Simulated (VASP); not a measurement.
# Re (P6_3/mmc) in VASP: single point with LDA

Aim: the single point of Re with LDA.

Program: VASP 6.6.1. These are calculated values, not measurements. Logs are shortened: lines on timing, memory, paths and dates and some standing lists are left out, and cuts for length are marked.

## Step 1: The cell of the first run

Symmetry: P6_3/mmc, No. 194, hexagonal system. Conventional cell: a = 2.738 Å, b = 2.738 Å, c = 4.417 Å, α = 90.00°, β = 90.00°, γ = 120.00°. Within 3.6 Å of Re (site symmetry -6m2) lie 12 Re at 2.72 to 2.74 Å.

## Step 2: Single point, LDA

File INCAR:

```
ALGO     = Normal         # electronic algorithm
EDIFF    = 1E-6           # SCF threshold, eV
ENCUT    = 600            # plane-wave cutoff, eV
GGA      = CA             # functional
GGA_COMPAT= F            
ISIF     = 2              # what is computed and relaxed
ISMEAR   = 0              # smearing method
LASPH    = T              # aspherical terms in the spheres
LCHARG   = F              # write CHGCAR
LREAL    = F              # projectors in reciprocal space
LWAVE    = F              # write WAVECAR
NBANDS   = 14             # bands
NELM     = 120            # most SCF steps
PREC     = Accurate       # precision mode
SIGMA    = 0.1            # smearing width, eV
```

File KPOINTS:

```
k-points
0
Gamma
  18 18 10
```

File POSCAR:

```
Re
1.0
    2.7375495686      0.0000000000      0.0000000000
   -1.3687747843      2.3707874706      0.0000000000
    0.0000000000      0.0000000000      4.4168137626
Re
2
Direct
    0.3333333333      0.6666666667      0.2500000000
    0.6666666667      0.3333333333      0.7500000000
```

Potentials or basis: VASP PAW LDA potentials, release 64 (Re).

Run with:

```
$ cat potpaw_LDA.64/Re/POTCAR > POTCAR
$ mpirun -np 1 vasp_std > vasp.out
```

OUTCAR:

```text
EDIFF = 1E-6
   ENCUT = 600
   GGA = CA
   ISIF = 2
   ISMEAR = 0
   LASPH = T
   LREAL = F
   NELM = 120
   PREC = Accurate

 ion  position               nearest neighbor table
   1  0.333  0.667  0.250-   2 2.72   2 2.72   2 2.72   2 2.72   2 2.72   2 2.72
   2  0.667  0.333  0.750-   1 2.72   1 2.72   1 2.72   1 2.72   1 2.72   1 2.72

  LATTYP: Found a hexagonal cell.
 ALAT       =     2.7375495686
 C/A-ratio  =     1.6134187352

  Lattice vectors:

 A1 = (   2.7375495686,   0.0000000000,   0.0000000000)
 A2 = (  -1.3687747843,   2.3707874706,   0.0000000000)
 A3 = (   0.0000000000,   0.0000000000,   4.4168137626)

Analysis of symmetry for initial positions (statically):
=====================================================================
 Subroutine PRICEL returns:
 Original cell was already a primitive cell.

 Routine SETGRP: Setting up the symmetry group for a
 hexagonal supercell.

 Subroutine GETGRP returns: Found 24 space group operations
 (whereof 12 operations were pure point group operations)
 out of a pool of 24 trial point group operations.

The static configuration has the point symmetry D_3d.
 The point group associated with its full space group is D_6h.

Analysis of symmetry for dynamics (positions and initial velocities):
=====================================================================
 Subroutine PRICEL returns:
 Original cell was already a primitive cell.

 Routine SETGRP: Setting up the symmetry group for a
 hexagonal supercell.

 Subroutine GETGRP returns: Found 24 space group operations
 (whereof 12 operations were pure point group operations)
 out of a pool of 24 trial point group operations.

The dynamic configuration has the point symmetry D_3d.
 The point group associated with its full space group is D_6h.

 Subroutine INISYM returns: Found 24 space group operations
 (whereof 12 operations are pure point group operations),
 and found     1 'primitive' translations

----------------------------------------------------------------------------------------

                                     Primitive cell

  volume of cell :      28.6658

  direct lattice vectors                    reciprocal lattice vectors
     2.737549569  0.000000000  0.000000000     0.365290189  0.210900389  0.000000000
    -1.368774784  2.370787471  0.000000000     0.000000000  0.421800778  0.000000000
     0.000000000  0.000000000  4.416813763     0.000000000  0.000000000  0.226407554

  length of vectors
[... 93 lines left out ...]
   NELECT =      14.0000    total number of electrons
   NUPDOWN=      -1.0000    fix difference up-down
   EMIN   =  10.00;   EMAX   =-10.00  energy-range for DOS
   EFERMI =   0.00;   METHOD = LEGACY
   ISMEAR =     0;   SIGMA  =   0.10  broadening in eV -4-tet -1-fermi 0-gaus
   EFERMI_NEDOS =   21; number of points for ismear=-14 and -15
   IALGO  =     38    algorithm
   IMIX   =      4    mixing-type and parameters
     AMIX     =   0.40;   BMIX     =  1.00
     AMIX_MAG =   1.60;   BMIX_MAG =  1.00
  volume/ion in A,a.u.               =      14.33        96.72
  Fermi-wavevector in a.u.,A,eV,Ry     =   1.289228  2.436287 22.614351  1.662108
  Thomas-Fermi vector in A             =   2.421133
   LORBIT       =      0    0 simple, 1 ext, 2 COOP (PROOUT), +10 PAW based schemes
   GGA     = CA    functional components
   LHFCALC =     F    Hartree Fock is set to
   AEXX    =    0.0000 exact exchange contribution
   IVDW    =     0    specifies the selected vdW correction
   LEPSILON=     F    determine dielectric tensor
   LRPA    =     F    only Hartree local field effects (RPA)
 non-spin polarized calculation
 Gauss-broadening in eV      SIGMA  =   0.10
  energy-cutoff  :      600.00
  volume of cell :       28.67
 maximum number of plane-waves:       984
 NGX is ok and might be reduce to    24

 number of electron      14.0000000 magnetization

 Free energy of the ion-electron system (eV)
  ---------------------------------------------------
  ext. energy  EPLUGINS =         0.00000000
  ---------------------------------------------------
  free energy    TOTEN  =       -27.53303051 eV

  energy without entropy =      -27.52488219  energy(sigma->0) =      -27.52895635

 E-fermi :   8.1736     XC(G=0): -13.9835

 val. band max:        8.1726366996   @ k =   0.1667   0.1111   0.0000
 cond. band min:       8.1891443687   @ k =   0.3333   0.1667   0.4000
 fundamental gap:      0.0165076691
 Fermi energy:         8.1735989416

 k-point     1 :       0.0000    0.0000    0.0000
  band No.  band energies     occupation
      1      -1.7913      2.00000
      2       1.3797      2.00000
      3       6.5068      2.00000
      4       6.5068      2.00000
      5       6.5214      2.00000
      6       7.3819      2.00000
      7       7.3819      2.00000
      8       8.3357      0.02186
      9       8.3357      0.02186
     10       8.9955      0.00000
     11      11.6513      0.00000
     12      11.6513      0.00000
     13      18.5760      0.00000
     14      22.4242      0.00000
[... 377 lines left out ...]
      1       2.4431      2.00000
      2       2.5832      2.00000
      3       2.8644      2.00000
      4       5.9192      2.00000
      5       5.9858      2.00000
      6       6.7770      2.00000
      7       7.5431      2.00000
      8      11.5007      0.00000
      9      12.1146      0.00000
     10      12.4298      0.00000
     11      14.0546      0.00000
     12      16.9204      0.00000
     13      18.7000      0.00000
     14      19.7233      0.00000

 [... further k-points ...]

------------------------ aborting loop because EDIFF is reached ----------------------------------------

  FORCE on cell =-STRESS in cart. coord.  units (eV):
  Direction    XX          YY          ZZ          XY          YZ          ZX
  --------------------------------------------------------------------------------------
  -------------------------------------------------------------------------------------
  Total        0.2990234      0.2990234      0.2667803      0.0000000     -0.0000000     -0.0000000
  in kB       16.7129088     16.7129088     14.9107910      0.0000000     -0.0000000     -0.0000000
  external PRESSURE =      16.1122028 kB  Pullay stress =       0.0000000 kB

 VOLUME and BASIS-vectors are now :
 -----------------------------------------------------------------------------
  energy-cutoff  :      600.00
  volume of cell :       28.67
      direct lattice vectors                 reciprocal lattice vectors
     2.737549569  0.000000000  0.000000000     0.365290189  0.210900389  0.000000000
    -1.368774784  2.370787471  0.000000000     0.000000000  0.421800778  0.000000000
     0.000000000  0.000000000  4.416813763     0.000000000  0.000000000  0.226407554

 POSITION                                       TOTAL-FORCE (eV/Angst)
 -----------------------------------------------------------------------------------
     -0.00000      1.58052      1.10420         0.000000      0.000000      0.000000
      1.36877      0.79026      3.31261        -0.000000      0.000000     -0.000000
 -----------------------------------------------------------------------------------
    total drift:                                0.000000     -0.000000     -0.000000

  FREE ENERGIE OF THE ION-ELECTRON SYSTEM (eV)
  ---------------------------------------------------
  free  energy   TOTEN  =       -27.5330305111 eV

  energy  without entropy=      -27.5248821896  energy(sigma->0) =      -27.52895635
```

OSZICAR:

```text
N       E                     dE             d eps       ncg     rms          rms(c)
DAV:   1     0.120814039709E+03    0.12081E+03   -0.63362E+03  6812   0.115E+03
DAV:   2    -0.207298802803E+02   -0.14154E+03   -0.12264E+03  9586   0.414E+02
DAV:   3    -0.288422307810E+02   -0.81124E+01   -0.71245E+01 10630   0.129E+02
DAV:   4    -0.289676726268E+02   -0.12544E+00   -0.12486E+00  8948   0.955E+00
DAV:   5    -0.289683701212E+02   -0.69749E-03   -0.69738E-03 10428   0.131E+00    0.447E+01
DAV:   6    -0.278931469214E+02    0.10752E+01   -0.82734E-01 10698   0.148E+01    0.193E+01
DAV:   7    -0.275438646669E+02    0.34928E+00   -0.55597E-01 10730   0.118E+01    0.413E-01
DAV:   8    -0.275341960408E+02    0.96686E-02   -0.51217E-03  9500   0.614E-01    0.153E-01
DAV:   9    -0.275330236394E+02    0.11724E-02   -0.44087E-04  9278   0.197E-01    0.473E-02
DAV:  10    -0.275330313509E+02   -0.77115E-05   -0.47501E-05  9946   0.571E-02    0.225E-02
DAV:  11    -0.275330305111E+02    0.83981E-06   -0.49724E-07  6306   0.105E-02
   1 F= -.27533031E+02 E0= -.27528956E+02  d E =-.814832E-02
```

Run time: 80 s. Hardware: 1 thread of Intel Xeon (Emerald Rapids), shared host; peak memory 0.22 GiB.

Results:

- Free energy: -27.5330 eV
- Pressure: 1.6 GPa
- Band gap on the k mesh: zero (bands 7 and 8 overlap by 3.46 eV)

Caveat: spin-orbit coupling is left out, which moves the levels of the heavy elements.
